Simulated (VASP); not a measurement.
# InSb in VASP: further runs

The runs below take InSb through single point, with PBE+D3(BJ).

Program: VASP 6.6.1. These are calculated values, not measurements. Logs are shortened: lines on timing, memory, paths and dates and some standing lists are left out, and cuts for length are marked.

## 1. The cell of the first run

The cell holds a slab with vacuum, 4 atoms: a = 4.645 Å, b = 4.645 Å, c = 19.049 Å, α = 90.00°, β = 90.00°, γ = 120.00°.

## 2. Single point, PBE+D3(BJ)

INCAR reads:

```
SYSTEM = InSb
PREC = Accurate
ENCUT = 400
EDIFF = 1E-6
ISMEAR = 0
SIGMA = 0.05
LREAL = .FALSE.
LASPH = .TRUE.
NELM = 120
ALGO = Normal
ISIF = 2
LWAVE = .FALSE.
LCHARG = .FALSE.
LDIPOL = .TRUE.
IDIPOL = 3
DIPOL = 0.5 0.5 0.416
GGA = PE
IVDW = 12
NBANDS = 26
GGA_COMPAT = .FALSE.
NELMDL = -8
```

KPOINTS reads:

```
Automatic mesh
0
G
  6 6 1
  0 0 0
```

POSCAR reads:

```
InSb
1.0
    4.6453219063      0.0000000000      0.0000000000
   -2.3226609532      4.0229667796      0.0000000000
    0.0000000000      0.0000000000     19.0491162848
In Sb
2 2
Direct
    0.3333333333      0.6666666667      0.2768925374
    0.0000000000      1.0000000000      0.5957817736
    0.6666666667      0.3333333333      0.2362314310
    0.3333333333      0.6666666667      0.5551206672
```

Potentials or basis: VASP PAW PBE potentials, release 64 (In_d, Sb).

Run with:

```sh
> cat potpaw_PBE.64/In_d/POTCAR potpaw_PBE.64/Sb/POTCAR > POTCAR
> mpirun -np 1 vasp_std > vasp.out
```

OUTCAR:

```text
SYSTEM = InSb
   PREC = Accurate
   ENCUT = 400
   EDIFF = 1E-6
   ISMEAR = 0
   LREAL = .FALSE.
   LASPH = .TRUE.
   NELM = 120
   ISIF = 2
   GGA = PE
   IVDW = 12
   NELMDL = -8
 IVDW          = 12

 ion  position               nearest neighbor table
   1  0.333  0.667  0.277-   3 2.79   3 2.79   3 2.79
   2  0.000  0.000  0.596-   4 2.79   4 2.79   4 2.79
   3  0.667  0.333  0.236-   1 2.79   1 2.79   1 2.79
   4  0.333  0.667  0.555-   2 2.79   2 2.79   2 2.79

  LATTYP: Found a hexagonal cell.
 ALAT       =     4.6453219063
 C/A-ratio  =     4.1007096320

  Lattice vectors:

 A1 = (   4.6453219063,   0.0000000000,   0.0000000000)
 A2 = (  -2.3226609532,   4.0229667796,   0.0000000000)
 A3 = (   0.0000000000,   0.0000000000,  19.0491162848)

Analysis of symmetry for initial positions (statically):
=====================================================================
 Subroutine PRICEL returns:
 Original cell was already a primitive cell.

 Routine SETGRP: Setting up the symmetry group for a
 hexagonal supercell.

 Subroutine GETGRP returns: Found  6 space group operations
 (whereof  6 operations were pure point group operations)
 out of a pool of 24 trial point group operations.

The static configuration has the point symmetry C_3v.

Analysis of symmetry for dynamics (positions and initial velocities):
=====================================================================
 Subroutine PRICEL returns:
 Original cell was already a primitive cell.

 Routine SETGRP: Setting up the symmetry group for a
 hexagonal supercell.

 Subroutine GETGRP returns: Found  6 space group operations
 (whereof  6 operations were pure point group operations)
 out of a pool of 24 trial point group operations.

The dynamic configuration has the point symmetry C_3v.

 Subroutine INISYM returns: Found  6 space group operations
 (whereof  6 operations are pure point group operations),
 and found     1 'primitive' translations

----------------------------------------------------------------------------------------

                                     Primitive cell

  volume of cell :     355.9894

  direct lattice vectors                    reciprocal lattice vectors
     4.645321906  0.000000000  0.000000000     0.215270334  0.124286385  0.000000000
    -2.322660953  4.022966780  0.000000000     0.000000000  0.248572771  0.000000000
     0.000000000  0.000000000 19.049116285     0.000000000  0.000000000  0.052495874

  length of vectors
     4.645321906  4.645321906 19.049116285     0.248572771  0.248572771  0.052495874

  position of ions in fractional coordinates (direct lattice)
     0.333333333  0.666666667  0.276892537
     0.000000000  0.000000000  0.595781774
     0.666666667  0.333333333  0.236231431
     0.333333333  0.666666667  0.555120667

  ion indices of the primitive-cell ions
   primitive index   ion index
                 1           1
                 2           2
                 3           3
                 4           4

----------------------------------------------------------------------------------------

 KPOINTS: Automatic mesh

Automatic generation of k-mesh.
 Grid dimensions read from file:
 generate k-points for:    6    6    1

 Generating k-lattice:

  Cartesian coordinates                     Fractional coordinates (reciprocal lattice)
     0.035878389  0.020714398  0.000000000     0.166666667  0.000000000  0.000000000
     0.000000000  0.041428795  0.000000000     0.000000000  0.166666667  0.000000000
     0.000000000  0.000000000  0.052495874     0.000000000  0.000000000  1.000000000

  Length of vectors
     0.041428795  0.041428795  0.052495874

  Shift w.r.t. Gamma in fractional coordinates (k-lattice)
     0.000000000  0.000000000  0.000000000

 Subroutine IBZKPT returns following result:
 ===========================================

 Found      7 irreducible k-points:

 Following reciprocal coordinates:
            Coordinates               Weight
  0.000000  0.000000  0.000000      1.000000
  0.166667  0.000000  0.000000      6.000000
  0.333333 -0.000000  0.000000      6.000000
  0.500000  0.000000  0.000000      3.000000
  0.166667  0.166667  0.000000      6.000000
  0.333333  0.166667  0.000000     12.000000
  0.333333  0.333333  0.000000      2.000000
   k-points           NKPTS =      7   k-points in BZ     NKDIM =      7   number of bands    NBANDS=     26
   number of dos      NEDOS =    301   number of ions     NIONS =      4
   total plane-waves  NPLWV = 113400
   dimension x,y,z NGX =    30 NGY =   30 NGZ =  126
   dimension x,y,z NGXF=    60 NGYF=   60 NGZF=  252
   ions per type =               2   2
   NGX,Y,Z   is equivalent  to a cutoff of  10.74, 10.74, 11.00 a.u.
   NGXF,Y,Z  is equivalent  to a cutoff of  21.47, 21.47, 21.99 a.u.
 SYSTEM =  InSb
   PREC   = accura    normal or accurate (medium, high low for compatibility)
   ISTART =      0    job   : 0-new  1-cont  2-samecut
   ICHARG =      2    charge: 1-file 2-atom 10-const
   ISPIN  =      1    spin polarized calculation?
   LNONCOLLINEAR =      F non collinear calculations
   LSORBIT =      F    spin-orbit coupling
   LASPH  =      T    aspherical Exc in radial PAW
   ENCUT  =  400.0 eV  29.40 Ry    5.42 a.u.   7.58  7.58 31.06*2*pi/ulx,y,z
   NELM   =    120;   NELMIN=  2; NELMDL= -8     # of ELM steps
   EDIFF  = 0.1E-05   stopping-criterion for ELM
   LREAL  =      F    real-space projection
   EDIFFG = 0.1E-04   stopping-criterion for IOM
   NSW    =      0    number of steps for IOM
   IBRION =     -1    ionic relax: 0-MD 1-quasi-New 2-CG
   NFREE  =      0    steps in history (QN), initial steepest desc. (CG)
   ISIF   =      2    stress and relaxation
   ISYM   =      2    0-nonsym 1-usesym 2-fastsym
   POTIM  = 0.5000    time-step for ionic-motion
   TEBEG  =    0.0;   TEEND  =   0.0 temperature during run
   PSTRESS=    0.0 pullay stress
   NELECT =      36.0000    total number of electrons
   NUPDOWN=      -1.0000    fix difference up-down
   EMIN   =  10.00;   EMAX   =-10.00  energy-range for DOS
   EFERMI =   0.00;   METHOD = LEGACY
   ISMEAR =     0;   SIGMA  =   0.05  broadening in eV -4-tet -1-fermi 0-gaus
   EFERMI_NEDOS =   21; number of points for ismear=-14 and -15
   IALGO  =     38    algorithm
   IMIX   =      4    mixing-type and parameters
     AMIX     =   0.40;   BMIX     =  1.00
     AMIX_MAG =   1.60;   BMIX_MAG =  1.00
  volume/ion in A,a.u.               =      89.00       600.58
  Fermi-wavevector in a.u.,A,eV,Ry     =   0.762717  1.441326  7.915011  0.581737
  Thomas-Fermi vector in A             =   1.862240
   LORBIT       =      0    0 simple, 1 ext, 2 COOP (PROOUT), +10 PAW based schemes
   GGA     = PE    functional components
   LHFCALC =     F    Hartree Fock is set to
   AEXX    =    0.0000 exact exchange contribution
   IVDW    =    12    specifies the selected vdW correction
   LEPSILON=     F    determine dielectric tensor
   LRPA    =     F    only Hartree local field effects (RPA)
 non-spin polarized calculation
 Gauss-broadening in eV      SIGMA  =   0.05
  energy-cutoff  :      400.00
  volume of cell :      355.99
 maximum number of plane-waves:      6493
   NGX = 15   NGY = 15   NGZ = 63

 number of electron      36.0000023 magnetization

 dipolmoment           0.000000      0.000000     -0.137881 electrons x Angstroem

 Free energy of the ion-electron system (eV)
  ---------------------------------------------------
  ext. energy  EPLUGINS =         0.00000000
  ---------------------------------------------------
  free energy    TOTEN  =       -12.37846884 eV

  energy without entropy =      -12.37785270  energy(sigma->0) =      -12.37816077

 E-fermi :  -0.8079     XC(G=0):  -4.3240

 val. band max:       -0.8703270444   @ k =   0.0000   0.0000   0.0000
 cond. band min:      -0.7576706596   @ k =   0.0000   0.0000   0.0000
 fundamental gap:      0.1126563848
 Fermi energy:        -0.8079190956

 k-point     1 :       0.0000    0.0000    0.0000
  band No.  band energies     occupation
      1     -15.7292      2.00000
      2     -15.6644      2.00000
      3     -15.6644      2.00000
      4     -15.5882      2.00000
      5     -15.5882      2.00000
      6     -15.0990      2.00000
[... 18 lines left out ...]
     25       3.2478      0.00000
     26       3.2478      0.00000

 k-point     2 :       0.1667    0.0000    0.0000
  band No.  band energies     occupation
      1     -15.7244      2.00000
      2     -15.6704      2.00000
      3     -15.6636      2.00000
      4     -15.5910      2.00000
      5     -15.5823      2.00000
      6     -15.0943      2.00000
[... 18 lines left out ...]
     25       3.3518      0.00000
     26       3.4783      0.00000

 k-point     3 :       0.3333   -0.0000    0.0000
  band No.  band energies     occupation
      1     -15.7167      2.00000
      2     -15.6806      2.00000
      3     -15.6627      2.00000
      4     -15.5964      2.00000
      5     -15.5697      2.00000
      6     -15.0870      2.00000
[... 18 lines left out ...]
     25       4.4541      0.00000
     26       4.5795      0.00000

 k-point     4 :       0.5000    0.0000    0.0000
  band No.  band energies     occupation
      1     -15.7148      2.00000
      2     -15.6838      2.00000
      3     -15.6625      2.00000
      4     -15.5990      2.00000
      5     -15.5630      2.00000
      6     -15.0854      2.00000
[... 18 lines left out ...]
     25       4.8652      0.00000
     26       4.8889      0.00000

 k-point     5 :       0.1667    0.1667    0.0000
  band No.  band energies     occupation
      1     -15.7175      2.00000
      2     -15.6784      2.00000
      3     -15.6634      2.00000
      4     -15.5944      2.00000
      5     -15.5738      2.00000
      6     -15.0876      2.00000
[... 18 lines left out ...]
     25       3.6513      0.00000
     26       4.1540      0.00000

 k-point     6 :       0.3333    0.1667    0.0000
  band No.  band energies     occupation
      1     -15.7112      2.00000
      2     -15.6850      2.00000
      3     -15.6640      2.00000
      4     -15.5974      2.00000
      5     -15.5657      2.00000
      6     -15.0817      2.00000
[... 18 lines left out ...]
     25       4.2165      0.00000
     26       4.6967      0.00000

 k-point     7 :       0.3333    0.3333    0.0000
  band No.  band energies     occupation
      1     -15.7055      2.00000
      2     -15.6888      2.00000
      3     -15.6655      2.00000
      4     -15.5969      2.00000
      5     -15.5654      2.00000
      6     -15.0763      2.00000
[... 18 lines left out ...]
     25       4.3788      0.00000
     26       4.7210      0.00000

------------------------ aborting loop because EDIFF is reached ----------------------------------------

 vacuum level on the upper side and lower side of the slab       (xc-potential included)        -0.825         0.482

 Edisp (eV)   -0.64841

 E8    (eV) :    -0.3180

  FORCE on cell =-STRESS in cart. coord.  units (eV):
  Direction    XX          YY          ZZ          XY          YZ          ZX
  --------------------------------------------------------------------------------------
  -------------------------------------------------------------------------------------
  Total      -0.06630    -0.06630    -0.47075     0.00000     0.00000     0.00000
  in kB      -0.29840    -0.29840    -2.11869     0.00000     0.00000     0.00000
  external pressure =       -0.91 kB  Pullay stress =        0.00 kB

 VOLUME and BASIS-vectors are now :
 -----------------------------------------------------------------------------
  energy-cutoff  :      400.00
  volume of cell :      355.99
      direct lattice vectors                 reciprocal lattice vectors
     4.645321906  0.000000000  0.000000000     0.215270334  0.124286385  0.000000000
    -2.322660953  4.022966780  0.000000000     0.000000000  0.248572771  0.000000000
     0.000000000  0.000000000 19.049116285     0.000000000  0.000000000  0.052495874

 POSITION                                       TOTAL-FORCE (eV/Angst)
 -----------------------------------------------------------------------------------
     -0.00000      2.68198      5.27456         0.000000      0.000000      0.081144
      0.00000      0.00000     11.34912        -0.000000      0.000000     -0.017506
      2.32266      1.34099      4.50000        -0.000000      0.000000     -0.003325
     -0.00000      2.68198     10.57456         0.000000     -0.000000     -0.060314
 -----------------------------------------------------------------------------------
    total drift:                                0.000001     -0.000000     -0.000291

  FREE ENERGIE OF THE ION-ELECTRON SYSTEM (eV)
  ---------------------------------------------------
  free  energy   TOTEN  =       -13.0268768543 eV

  energy  without entropy=      -13.0262607134  energy(sigma->0) =      -13.02656878

 vacuum level on the upper side and lower side of the slab         2.724         4.082
```

Run time: 64 s. Hardware: 1 thread of Intel Xeon Platinum 8559C (Emerald Rapids), shared host; peak memory 0.34 GiB.

Results:

| Item | Value |
| --- | --- |
| Free energy | -13.0269 eV |
| Largest force | 0.081 eV/Å |
| Band gap on the k mesh | 0.11 eV, direct |
| Dispersion energy per atom | -0.162 eV |

Forces in eV/Å, atoms in the order of the input:
```
In   0.000  0.000  0.081
In   0.000  0.000 -0.018
Sb   0.000  0.000 -0.003
Sb   0.000  0.000 -0.060
```

Caveat: spin-orbit coupling is left out, which moves the levels of the heavy elements.

## 3. Single point, PBE+D3(BJ)

INCAR reads:

```
ALGO = Normal
DIPOL = 0.5 0.5 0.369
EDIFF = 1E-6
ENCUT = 400
GGA = PE
GGA_COMPAT = F
IDIPOL = 3
ISIF = 2
ISMEAR = 0
IVDW = 12
LASPH = T
LCHARG = F
LDIPOL = T
LREAL = F
LWAVE = F
NBANDS = 26
NELM = 120
NELMDL = -8
PREC = Accurate
SIGMA = 0.05
```

KPOINTS reads:

```
k-points
0
Gamma
  6 6 1
```

POSCAR reads:

```
InSb
1.0
    4.6453219063      0.0000000000      0.0000000000
   -2.3226609532      4.0229667796      0.0000000000
    0.0000000000      0.0000000000     19.0491162848
In Sb
2 2
Direct
    0.3333333333      0.6666666667      0.2768925374
    0.3333333333      0.6666666667      0.5012892011
    0.6666666667      0.3333333333      0.2362314310
    0.6666666667      0.3333333333      0.4606280948
```

Potentials or basis: VASP PAW PBE potentials, release 64 (In_d, Sb).

Run with:

```sh
> cat potpaw_PBE.64/In_d/POTCAR potpaw_PBE.64/Sb/POTCAR > POTCAR
> mpirun -np 1 vasp_std > vasp.out
```

It took 68 s on 1 thread of Intel Xeon Platinum 8559C (Emerald Rapids), shared host; peak memory 0.34 GiB.

Results (log left out):

* Free energy: -13.0972 eV
* Largest force: 0.169 eV/Å
* Band gap on the k mesh: 0.05 eV, indirect (least direct gap 0.06 eV)
* Dispersion energy per atom: -0.204 eV

Forces in eV/Å, atoms in the order of the input:
```
In   0.000  0.000  0.073
In   0.000  0.000  0.163
Sb   0.000  0.000 -0.169
Sb   0.000  0.000 -0.067
```

Levels at points of the mesh, in eV from the valence-band top:
```tsv
k point	band 16	band 17	band 18	band 19	band 20	band 21
(0.00, 0.00, 0.00)	-0.77	-0.36	-0.36	0.05	0.33	2.21
(0.50, 0.00, 0.00)	-1.68	-1.52	-0.51	0.22	0.99	1.72
```

Caveat: spin-orbit coupling is left out, which moves the levels of the heavy elements.

## 4. Single point, PBE+D3(BJ)

INCAR reads:

```
ALGO = Normal ; DIPOL = 0.5 0.5 0.382
EDIFF = 1E-6 ; ENCUT = 400
GGA = PE ; GGA_COMPAT = False
IDIPOL = 3 ; ISIF = 2
ISMEAR = 0 ; IVDW = 12
LASPH = True ; LCHARG = False
LDIPOL = True ; LREAL = False
LWAVE = False ; NBANDS = 26
NELM = 120 ; NELMDL = -8
PREC = Accurate ; SIGMA = 0.05
```

KPOINTS is that of step 3.

POSCAR reads:

```
InSb
1.0
    4.6453219063      0.0000000000      0.0000000000
   -2.3226609532      4.0229667796      0.0000000000
    0.0000000000      0.0000000000     19.0491162848
In Sb
2 2
Direct
    0.3333333333      0.6666666667      0.2768925374
    0.3333333333      0.6666666667      0.5285870554
    0.6666666667      0.3333333333      0.2362314310
    0.6666666667      0.3333333333      0.4879259491
```

Run with:

```sh
> cat potpaw_PBE.64/In_d/POTCAR potpaw_PBE.64/Sb/POTCAR > POTCAR
> mpirun -np 1 vasp_std > vasp.out
```

It took 70 s on 1 thread of Intel Xeon Platinum 8559C (Emerald Rapids), shared host; peak memory 0.33 GiB.

The run converged. Its results:

| Quantity | Value |
| --- | --- |
| Free energy | -13.1067 eV |
| Largest force | 0.101 eV/Å |
| Band gap on the k mesh | 0.13 eV, indirect (least direct gap 0.21 eV) |
| Dispersion energy per atom | -0.189 eV |

Forces in eV/Å, atoms in the order of the input:
```
In   0.000  0.000  0.077
In   0.000  0.000  0.052
Sb   0.000  0.000 -0.029
Sb   0.000  0.000 -0.101
```

Levels at points of the mesh, in eV from the valence-band top:
```
           k point  band 15  band 16  band 17  band 18  band 19  band 20  band 21  band 22
(0.00, 0.00, 0.00)    -0.63    -0.63    -0.09    -0.09     0.13     0.65     2.22     3.43
(0.50, 0.00, 0.00)    -1.79    -1.31    -1.25    -0.47     0.53     1.19     1.78     2.28
```

Caveat: spin-orbit coupling is left out, which moves the levels of the heavy elements.

[end of part 1 of 2]
